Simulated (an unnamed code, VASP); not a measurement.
## Zn: VASP and the unnamed code over several settings

```
Zn
1.0
     2.72237    0.00000    0.00000
    -1.36118    2.35764    0.00000
     0.00000    0.00000    5.06340
Zn
2
Direct
  0.66667 0.33333 0.75000
  0.33333 0.66667 0.25000
```

Single points on this cell with VASP 6.6.1 and the unnamed code. Each row is one pair of runs. Alike in all rows: spin: off; smearing: fermi-dirac, width 0.05 eV; VASP's potentials, cutoff: VASP PAW PBE potentials, release 64 (Zn), 520 eV; the unnamed code's potentials, cutoff: unnamed-code PAW, 420 eV.

```csv
level,k mesh,"gap on the k mesh at the Fermi level (eV), VASP","gap on the k mesh at the Fermi level (eV), the unnamed code","pressure (GPa), VASP","pressure (GPa), the unnamed code"
PBE0,6 × 6 × 4,none,none,-3.1,-3.1
HSE06,8 × 8 × 4,none,none,-4.0,-4.0
PBE0,8 × 8 × 4,none,none,-4.5,-4.5
```

Pressure (GPa): the two programs differ by at most 0.01.

A gap of «none» marks a metal or a gap that the smearing closes.

The k mesh is coarse in some rows, so the values compare programs but aren't converged.

The hosts were shared, and the unnamed code was a development build.
